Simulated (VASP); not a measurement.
Set up this calculation in VASP 6.6.1, as the native input.

| Item | Value |
| --- | --- |
| Task | relaxation of cell and atoms |
| Functional | PBE |
| Potentials or basis | VASP PAW PBE potentials, release 64 (Mo_sv, Ru_pv) |
| Cutoff | 600 eV |
| k mesh | 18 × 18 × 4 |
| Occupations | gaussian, width 0.1 eV |
| Spin | no spin polarisation |
| Dipole correction | no |
| Further INCAR settings | ALGO = Fast; EDIFF = 1e-06; IBRION = 2; EDIFFG = -0.01; NSW = 100; ISIF = 3 |

The structure of MoRu5 lies in POSCAR:

```
MoRu5
1.0
    2.7360846168      0.0000000000      0.0000000000
   -1.3680423084      2.3695187851      0.0000000000
    0.0000000000      0.0000000000     13.0664532157
Mo Ru
1 5
Direct
    0.3333333333      0.6666666667      0.5000000000
    0.6666666667      0.3333333333      0.0000000000
    0.6666666667      0.3333333333      0.3292123673
    0.6666666667      0.3333333333      0.6707876327
    0.3333333333      0.6666666667      0.8374931538
    0.3333333333      0.6666666667      0.1625068462
```

One way to write it, as run:

INCAR

```
PREC = Accurate ; ENCUT = 600
EDIFF = 1E-6 ; ISMEAR = 0
SIGMA = 0.1 ; LREAL = F
LASPH = T ; NELM = 60
ALGO = Fast ; ISIF = 3
LWAVE = F ; LCHARG = F
GGA = PE ; IBRION = 2
NSW = 100 ; EDIFFG = -0.01
```

KPOINTS

```
regular mesh
0
Gamma
  18 18 4
```

Potentials or basis: VASP PAW PBE potentials, release 64 (Mo_sv, Ru_pv).

The run is started by

```console
$ cat potpaw_PBE.64/Mo_sv/POTCAR potpaw_PBE.64/Ru_pv/POTCAR > POTCAR
$ mpirun -np 1 vasp_std > vasp.out
```

Results of the run:

```json
{
  "Relaxed volume": "14.10 Å³/atom",
  "Relaxed cell": "a = 2.738 Å, b = 2.738 Å, c = 13.037 Å, α = 90.00°, β = 90.00°, γ = 120.00°",
  "Space group after relaxing (to 0.1 Å)": "P-6m2 (No. 187)",
  "Energy gained by relaxing": "0.6 meV/atom",
  "Ionic steps": "6",
  "Pressure after relaxing": "0.1 GPa",
  "Largest force after relaxing": "0.010 eV/Å",
  "Band gap on the k mesh": "zero (bands 42 and 43 overlap by 2.48 eV)"
}
```

It took 61 min on 1 thread of Oxide Virtual Turin-like Processor, on a shared host, peak memory 0.54 GiB.
